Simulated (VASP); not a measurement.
Here is a VASP 6.6.1 calculation.

The input INCAR:

```
  ALGO = Normal
  EDIFF = 1E-7
  EDIFFG = -0.01
  ENCUT = 600
  GGA = PE
  GGA_COMPAT = False
  IBRION = 2
  ISIF = 4
  ISMEAR = 0
  LASPH = True
  LCHARG = False
  LREAL = False
  LWAVE = False
  NELM = 120
  NELMIN = 4
  NSW = 50
  PREC = Accurate
  SIGMA = 0.02
```

The input KPOINTS:

```
k-points
0
Gamma
  8 8 6
```

File POSCAR:

```
BaTiO3
1.0
    4.0253063819      0.0000000000      0.0000000000
    0.0000000000      4.0253063819      0.0000000000
    0.0000000000      0.0000000000      4.2417595502
Ba Ti O
1 1 3
Direct
    0.0000000000      0.0000000000     -0.0105540013
    0.5000000000      0.5000000000      0.4721235948
    0.5000000000      0.5000000000      0.0407711291
    0.5000000000      0.0000000000      0.5203296388
    0.0000000000      0.5000000000      0.5203296388
```

Potentials or basis: VASP PAW PBE potentials, release 64 (Ba_sv, Ti_sv, O).

Run with:

```console
$ cat potpaw_PBE.64/Ba_sv/POTCAR potpaw_PBE.64/Ti_sv/POTCAR potpaw_PBE.64/O/POTCAR > POTCAR
$ mpirun -np 1 vasp_std > vasp.out
```

Problem. Estimate the band gap on the k mesh.

Solution. 1.76 eV (least direct gap 2.38 eV).

The path:
```tsv
step	energy change (eV)	largest force (eV/Å)	pressure (GPa)	volume (Å³)
1	0.0000	0.2904	-3.02	68.73
2	-0.0031	0.0651	-2.35	68.73
3	-0.0031	0.0477	-2.39	68.73
4	-0.0051	0.0315	-2.16	68.73
5	-0.0063	0.0540	-1.77	68.73
6	-0.0068	0.0432	-1.71	68.73
7	-0.0070	0.0451	-1.65	68.73
8	-0.0072	0.0519	-1.50	68.73
9	-0.0072	0.0522	-1.50	68.73
10	-0.0073	0.0010	-1.50	68.73
```

Caveat: spin-orbit coupling is left out, which moves the levels of the heavy elements. A k mesh can miss the band edges.

The PBE cell relaxation behind this (5 atoms in its input) took 14 min of wall time on one MPI rank of virtual AMD Turin. The host was shared with other jobs, which can slow a run.
